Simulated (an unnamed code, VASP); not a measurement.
**Ta4H3 in VASP and in the unnamed code**

```
CELL_PARAMETERS angstrom
4.37597 0.00000 0.00000
0.00000 4.37597 0.00000
0.00000 0.00000 4.37597
ATOMIC_POSITIONS crystal
Ta 0.25970 0.74030 0.25970
Ta 0.74030 0.25970 0.25970
Ta 0.25970 0.25970 0.74030
Ta 0.74030 0.74030 0.74030
H 0.00000 0.00000 0.50000
H 0.50000 0.00000 0.00000
H 0.00000 0.50000 0.00000
```

Change from the starting cell: species swapped into the Sn3As4 type (P-43m, No. 215).

Alike in both runs: functional PBE; k mesh 4 × 4 × 4; occupations gaussian, width 0.2 eV; no spin polarisation.

The unnamed code relaxed the structure, and its values are those at the end. VASP's run is a single point on that final structure, the one shown.

|  | VASP | unnamed code |
| --- | --- | --- |
| version | VASP 6.6.1 | unnamed code |
| potentials or method | VASP PAW PBE potentials, release 64 (Ta_pv, H) | scalar-relativistic, plane waves, PAW |
| plane-wave cutoff (eV) | 500 | 420 |
| valence electrons in the cell | 47 | 55 |

```csv
,VASP,unnamed code,unnamed code less VASP
gap on the k mesh at the Fermi level (eV),none,none,-
pressure (GPa),0.1,0.0,-0.04
rms of the force components (eV/Å),0.002,0.005,+0.0025
```

A gap of «none» marks a metal or a gap that the smearing closes. VASP's potentials hold 47 valence electrons a cell and the unnamed code's 55, so a difference there can come from the potentials and not from the codes.

Neither program's run includes spin-orbit coupling.

Cost of the runs:

|  | VASP | unnamed code |
| --- | --- | --- |
| wall time | not given | 13 s |
| run on | 1 core | 1 thread |
| processor | Intel Xeon 8259CL | Intel Xeon Platinum 8488C (Sapphire Rapids) |
| launch command | `mpirun -np 1 vasp_std > vasp.out` | `dft run input.yaml --threads 1 --pin off --max-ram 2560MiB --backend cpu --events-out ev --progress --plain --runs-dir out` |

Each run was timed once on a shared host, so it is rough. The unnamed code's time covers its whole relaxation, of 6 steps. The unnamed code was a development build.
